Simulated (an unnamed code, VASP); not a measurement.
## Two plane-wave programs on CsCl

The input POSCAR:

```
CsCl
1.0
    4.1368324570      0.0000000000      0.0000000000
    0.0000000000      4.1368324570      0.0000000000
    0.0000000000      0.0000000000      4.1368324570
Cs Cl
1 1
Direct
    0.0000000000      0.0000000000      0.0000000000
    0.5000000000      0.5000000000      0.5000000000
```

File INCAR.step1:

```
ALGO = Normal ; EDIFF = 1E-5
ENCUT = 550 ; GGA = PE
GGA_COMPAT = F ; ISMEAR = 1
LASPH = T ; LCHARG = F
LREAL = F ; LWAVE = T
NBANDS = 15 ; NELM = 120
PREC = Accurate ; SIGMA = 0.5
```

File INCAR.step2:

```
ALGO = Normal ; EDIFF = 1E-6
ENCUT = 550 ; GGA_COMPAT = F
ISIF = 2 ; ISMEAR = 1
ISTART = 1 ; LASPH = T
LCHARG = T ; LELF = T
LMIXTAU = T ; LREAL = F
LVHAR = T ; LWAVE = F
METAGGA = R2SCAN ; NBANDS = 15
NELM = 120 ; PREC = Accurate
SIGMA = 0.5
```

Contents of KPOINTS:

```
k-points
0
Gamma
  4 4 4
```

Input for the unnamed code:

```yaml
crystal:
  lattice:
    - [4.136832457, 0.0, 0.0]
    - [0.0, 4.136832457, 0.0]
    - [0.0, 0.0, 4.136832457]
  atoms:
    - { symbol: Cs, position: [0.0, 0.0, 0.0] }
    - { symbol: Cl, position: [0.5, 0.5, 0.5] }
kpoints:
  mp_grid: { grid: [4, 4, 4] }
hamiltonian:
  xc: r2scan
scf:
  occupations: { method: methfessel_paxton, width: 0.5 }
  n_extra_bands: 4
output:
  forces: true
  stress: true
  eigenvalues: true
```

Alike in both runs: task single point; functional r2SCAN; k mesh 4 × 4 × 4; occupations methfessel-paxton of order 1, width 0.5 eV; no spin polarisation.

|  | VASP | unnamed code |
| --- | --- | --- |
| version | VASP 6.6.1 | unnamed code |
| potentials or method | VASP PAW PBE potentials, release 64 (Cs_sv, Cl) | plane waves |
| plane-wave cutoff (eV) | 550 | 500 |
| valence electrons in the cell | 16 | 16 |

The unnamed code gave:

```
gap on the k mesh at the Fermi level (eV) : 5.91
pressure (GPa)                            : 0.1
```

**Question.** Which values does VASP return?

**Answer.** gap on the k mesh at the Fermi level (eV): 5.92; pressure (GPa): 0.0.

VASP's potentials were made for PBE, not for r2SCAN. The functional is the same, so the differences come from potentials, cutoffs and numerics.

Neither program's run includes spin-orbit coupling.

Time and hardware:

|  | unnamed code | VASP |
| --- | --- | --- |
| wall time | 0.77 s | not given |
| run on | 4 threads | 1 core |
| processor | Arm Neoverse V2 | AMD EPYC 7R13 (Zen 3) |
| launch command | `dft run input.yaml --threads 4 --pin off --max-ram 5529MiB --backend cpu --events-out ev --progress --plain --runs-dir out` | `mpirun -np 1 vasp_std > vasp.out` |

Each run was timed once on a host shared with other jobs, which can slow it. A time includes anything else that the run computed. The unnamed code was a development build.
